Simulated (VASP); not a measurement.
# Te in VASP: a series of runs

The runs below take Te through single point, with PBE.

All numbers are computed with VASP 6.6.1; they aren't measurements. Logs are shortened: lines on timing, memory, paths and dates and some standing lists are left out, and cuts for length are marked.

## 1. The cell of the first run

The cell holds a sheet with vacuum, 3 atoms: a = 5.942 Å, b = 5.942 Å, c = 23.800 Å, α = 90.00°, β = 90.00°, γ = 120.00°.

The cell was generated, and may not be a known phase.

## 2. Single point, PBE

Input file INCAR:

```
SYSTEM = Te
ALGO     = Normal         ! electronic algorithm
DIPOL    = 0.5 0.5 0.294
EDIFF    = 1E-6           ! SCF threshold, eV
ENCUT    = 400            ! plane-wave cutoff, eV
GGA      = PE             ! functional
GGA_COMPAT= .FALSE.      
IDIPOL   = 3            
ISIF     = 2              ! what is computed and relaxed
ISMEAR   = 0              ! smearing method
LASPH    = .TRUE.         ! aspherical terms in the spheres
LCHARG   = .TRUE.         ! write CHGCAR
LDIPOL   = .TRUE.       
LELF     = .TRUE.         ! ELF
LREAL    = .FALSE.        ! projectors in reciprocal space
LVACPOTAV= .TRUE.       
LVHAR    = .TRUE.       
LWAVE    = .FALSE.        ! write WAVECAR
NBANDS   = 16             ! bands
NELM     = 120            ! most SCF steps
NELMDL   = -8           
PREC     = Accurate       ! precision mode
SIGMA    = 0.1            ! smearing width, eV
```

Input file KPOINTS:

```
k-points
0
G
  3 3 1
  0 0 0
```

Input file POSCAR:

```
Te
1.0
    5.9416698222      0.0000000000      0.0000000000
   -2.9708349111      5.1456370070      0.0000000000
    0.0000000000      0.0000000000     23.8000000000
Te
3
Direct
    0.5000000000      0.0000000000      0.2941176471
    0.0000000000      0.5000000000      0.2941176471
    0.5000000000      0.5000000000      0.2941176471
```

Potentials or basis: VASP PAW PBE potentials, release 64 (Te).

The run is started by

```console
> cat potpaw_PBE.64/Te/POTCAR > POTCAR
> mpirun -np 1 vasp_std > vasp.out
```

OUTCAR:

```text
SYSTEM = Te
   EDIFF = 1E-6
   ENCUT = 400
   GGA = PE
   ISIF = 2
   ISMEAR = 0
   LASPH = .TRUE.
   LREAL = .FALSE.
   NELM = 120
   NELMDL = -8
   PREC = Accurate

 ion  position               nearest neighbor table
   1  0.500  0.000  0.294-   2 2.97   3 2.97   3 2.97   2 2.97
   2  0.000  0.500  0.294-   3 2.97   3 2.97   1 2.97   1 2.97
   3  0.500  0.500  0.294-   2 2.97   2 2.97   1 2.97   1 2.97

  LATTYP: Found a hexagonal cell.
 ALAT       =     5.9416698222
 C/A-ratio  =     4.0056079709

  Lattice vectors:

 A1 = (   5.9416698222,   0.0000000000,   0.0000000000)
 A2 = (  -2.9708349111,   5.1456370070,   0.0000000000)
 A3 = (   0.0000000000,   0.0000000000,  23.8000000000)

Analysis of symmetry for initial positions (statically):
=====================================================================
 Subroutine PRICEL returns:
 Original cell was already a primitive cell.

 Routine SETGRP: Setting up the symmetry group for a
 hexagonal supercell.

 Subroutine GETGRP returns: Found 24 space group operations
 (whereof 12 operations were pure point group operations)
 out of a pool of 24 trial point group operations.

The static configuration has the point symmetry C_6v.
 The point group associated with its full space group is D_6h.

Analysis of symmetry for dynamics (positions and initial velocities):
=====================================================================
 Subroutine PRICEL returns:
 Original cell was already a primitive cell.

 Routine SETGRP: Setting up the symmetry group for a
 hexagonal supercell.

 Subroutine GETGRP returns: Found 24 space group operations
 (whereof 12 operations were pure point group operations)
 out of a pool of 24 trial point group operations.

The dynamic configuration has the point symmetry C_6v.
 The point group associated with its full space group is D_6h.

 Subroutine INISYM returns: Found 24 space group operations
 (whereof 12 operations are pure point group operations),
 and found     1 'primitive' translations

----------------------------------------------------------------------------------------

                                     Primitive cell

  volume of cell :     727.6535

  direct lattice vectors                    reciprocal lattice vectors
     5.941669822  0.000000000  0.000000000     0.168302856  0.097169699  0.000000000
    -2.970834911  5.145637007  0.000000000     0.000000000  0.194339398  0.000000000
     0.000000000  0.000000000 23.800000000     0.000000000  0.000000000  0.042016807

  length of vectors
     5.941669822  5.941669822 23.800000000     0.194339398  0.194339398  0.042016807

  position of ions in fractional coordinates (direct lattice)
     0.500000000  0.000000000  0.294117647
     1.000000000  0.500000000  0.294117647
     0.500000000  0.500000000  0.294117647

  ion indices of the primitive-cell ions
   primitive index   ion index
                 1           1
                 2           2
                 3           3

----------------------------------------------------------------------------------------

 KPOINTS: k-points

Automatic generation of k-mesh.
 Grid dimensions read from file:
 generate k-points for:    3    3    1

 Generating k-lattice:

  Cartesian coordinates                     Fractional coordinates (reciprocal lattice)
     0.056100952  0.032389900  0.000000000     0.333333333 -0.000000000  0.000000000
     0.000000000  0.064779799  0.000000000     0.000000000  0.333333333  0.000000000
     0.000000000  0.000000000  0.042016807     0.000000000  0.000000000  1.000000000

  Length of vectors
     0.064779799  0.064779799  0.042016807

  Shift w.r.t. Gamma in fractional coordinates (k-lattice)
     0.000000000  0.000000000  0.000000000

 Subroutine IBZKPT returns following result:
 ===========================================

 Found      3 irreducible k-points:

 Following reciprocal coordinates:
            Coordinates               Weight
  0.000000  0.000000  0.000000      1.000000
  0.333333  0.000000  0.000000      6.000000
  0.333333  0.333333  0.000000      2.000000
   k-points           NKPTS =      3   k-points in BZ     NKDIM =      3   number of bands    NBANDS=     16
   number of dos      NEDOS =    301   number of ions     NIONS =      3
   total plane-waves  NPLWV = 256000
   dimension x,y,z NGX =    40 NGY =   40 NGZ =  160
   dimension x,y,z NGXF=    80 NGYF=   80 NGZF=  320
   ions per type =               3
   NGX,Y,Z   is equivalent  to a cutoff of  11.19, 11.19, 11.18 a.u.
   NGXF,Y,Z  is equivalent  to a cutoff of  22.38, 22.38, 22.35 a.u.
 SYSTEM =  Te
   PREC   = accura    normal or accurate (medium, high low for compatibility)
   ISTART =      0    job   : 0-new  1-cont  2-samecut
   ICHARG =      2    charge: 1-file 2-atom 10-const
   ISPIN  =      1    spin polarized calculation?
   LNONCOLLINEAR =      F non collinear calculations
   LSORBIT =      F    spin-orbit coupling
   LASPH  =      T    aspherical Exc in radial PAW
   ENCUT  =  400.0 eV  29.40 Ry    5.42 a.u.   9.69  9.69 38.81*2*pi/ulx,y,z
   NELM   =    120;   NELMIN=  2; NELMDL= -8     # of ELM steps
   EDIFF  = 0.1E-05   stopping-criterion for ELM
   LREAL  =      F    real-space projection
   EDIFFG = 0.1E-04   stopping-criterion for IOM
   NSW    =      0    number of steps for IOM
   IBRION =     -1    ionic relax: 0-MD 1-quasi-New 2-CG
   NFREE  =      0    steps in history (QN), initial steepest desc. (CG)
   ISIF   =      2    stress and relaxation
   ISYM   =      2    0-nonsym 1-usesym 2-fastsym
   POTIM  = 0.5000    time-step for ionic-motion
   TEBEG  =    0.0;   TEEND  =   0.0 temperature during run
   PSTRESS=    0.0 pullay stress
   NELECT =      18.0000    total number of electrons
   NUPDOWN=      -1.0000    fix difference up-down
   EMIN   =  10.00;   EMAX   =-10.00  energy-range for DOS
   EFERMI =   0.00;   METHOD = LEGACY
   ISMEAR =     0;   SIGMA  =   0.10  broadening in eV -4-tet -1-fermi 0-gaus
   EFERMI_NEDOS =   21; number of points for ismear=-14 and -15
   IALGO  =     38    algorithm
   IMIX   =      4    mixing-type and parameters
     AMIX     =   0.40;   BMIX     =  1.00
     AMIX_MAG =   1.60;   BMIX_MAG =  1.00
  volume/ion in A,a.u.               =     242.55      1636.82
  Fermi-wavevector in a.u.,A,eV,Ry     =   0.477006  0.901411  3.095802  0.227535
  Thomas-Fermi vector in A             =   1.472706
   LORBIT       =      0    0 simple, 1 ext, 2 COOP (PROOUT), +10 PAW based schemes
   GGA     = PE    functional components
   LHFCALC =     F    Hartree Fock is set to
   AEXX    =    0.0000 exact exchange contribution
   IVDW    =     0    specifies the selected vdW correction
   LEPSILON=     F    determine dielectric tensor
   LRPA    =     F    only Hartree local field effects (RPA)
 non-spin polarized calculation
 Gauss-broadening in eV      SIGMA  =   0.10
  energy-cutoff  :      400.00
  volume of cell :      727.65
 maximum number of plane-waves:     13265
 NGX is ok and might be reduce to    40

 number of electron      17.9999999 magnetization

 dipolmoment           0.000000      0.000000     -0.000001 electrons x Angstroem

 Free energy of the ion-electron system (eV)
  ---------------------------------------------------
  ext. energy  EPLUGINS =         0.00000000
  ---------------------------------------------------
  free energy    TOTEN  =        -8.10808287 eV

  energy without entropy =       -8.10773322  energy(sigma->0) =       -8.10790804

 E-fermi :  -3.5360     XC(G=0):  -1.7355

 val. band max:       -3.7444404456   @ k =   0.0000   0.0000   0.0000
 cond. band min:      -3.3048084220   @ k =   0.3333   0.0000   0.0000
 fundamental gap:      0.4396320237
 Fermi energy:        -3.5360184968

 k-point     1 :       0.0000    0.0000    0.0000
  band No.  band energies     occupation
      1     -17.1788      2.00000
      2     -13.3613      2.00000
      3     -13.3613      2.00000
      4     -10.5871      2.00000
      5      -7.9046      2.00000
      6      -7.9046      2.00000
      7      -6.9614      2.00000
      8      -3.7444      1.99680
      9      -3.7444      1.99680
     10      -0.8003      0.00000
     11      -0.7517      0.00000
     12       0.4266      0.00000
     13       0.4266      0.00000
     14       0.4436      0.00000
     15       1.0500      0.00000
     16       1.2631      0.00000

 k-point     2 :       0.3333    0.0000    0.0000
  band No.  band energies     occupation
      1     -16.7080      2.00000
      2     -14.8881      2.00000
      3     -13.5255      2.00000
      4      -9.0866      2.00000
      5      -6.9894      2.00000
      6      -6.5530      2.00000
      7      -6.4871      2.00000
      8      -4.8202      2.00000
      9      -3.8360      1.99998
     10      -3.3048      0.00108
     11      -3.0115      0.00000
     12       0.1995      0.00000
     13       0.5045      0.00000
     14       1.2891      0.00000
     15       1.3958      0.00000
     16       2.0572      0.00000

 k-point     3 :       0.3333    0.3333    0.0000
  band No.  band energies     occupation
      1     -15.9347      2.00000
      2     -15.9347      2.00000
      3     -13.7253      2.00000
      4      -7.2848      2.00000
      5      -7.2848      2.00000
      6      -6.4620      2.00000
      7      -5.7394      2.00000
      8      -5.7394      2.00000
      9      -3.9879      2.00000
     10      -3.2348      0.00002
     11      -3.2348      0.00002
     12      -2.5788      0.00000
     13       1.8600      0.00000
     14       1.8600      0.00000
     15       1.9127      0.00000
     16       2.1861      0.00000

------------------------ aborting loop because EDIFF is reached ----------------------------------------

 vacuum level on the upper side and lower side of the slab       (xc-potential included)        -0.104        -0.102

  FORCE on cell =-STRESS in cart. coord.  units (eV):
  Direction    XX          YY          ZZ          XY          YZ          ZX
  --------------------------------------------------------------------------------------
  -------------------------------------------------------------------------------------
  Total        0.1270497      0.1270497     -0.0097048      0.0000000      0.0000000      0.0000000
  in kB        0.2797433      0.2797433     -0.0213683      0.0000000      0.0000000      0.0000000
  external PRESSURE =       0.1793727 kB  Pullay stress =       0.0000000 kB

 VOLUME and BASIS-vectors are now :
 -----------------------------------------------------------------------------
  energy-cutoff  :      400.00
  volume of cell :      727.65
      direct lattice vectors                 reciprocal lattice vectors
     5.941669822  0.000000000  0.000000000     0.168302856  0.097169699  0.000000000
    -2.970834911  5.145637007  0.000000000     0.000000000  0.194339398  0.000000000
     0.000000000  0.000000000 23.800000000     0.000000000  0.000000000  0.042016807

 POSITION                                       TOTAL-FORCE (eV/Angst)
 -----------------------------------------------------------------------------------
      2.97083      0.00000      7.00000        -0.000000      0.000000      0.000000
     -1.48542      2.57282      7.00000         0.000000     -0.000000      0.000000
      1.48542      2.57282      7.00000         0.000000     -0.000000     -0.000000
 -----------------------------------------------------------------------------------
    total drift:                                0.000000      0.000000     -0.000007

  FREE ENERGIE OF THE ION-ELECTRON SYSTEM (eV)
  ---------------------------------------------------
  free  energy   TOTEN  =        -8.1080828730 eV

  energy  without entropy=       -8.1077332168  energy(sigma->0) =       -8.10790804

 vacuum level on the upper side and lower side of the slab         1.557         1.557
```

Run time: 84 s. Hardware: 1 thread of Intel Xeon 8481C, shared host; peak memory 0.49 GiB.

What came out:

```yaml
Free_energy: -8.1081 eV
Band_gap_on_the_k_mesh: 0.44 eV (least direct gap 0.53 eV)
Ionisation_potential_of_the_upper_face: 5.30 eV
```

Caveat: spin-orbit coupling is left out, which moves the levels of the heavy elements.

(Continued in part 2 of 2.)

The gap in the log of VASP goes by the Fermi energy; the results here count the filled bands.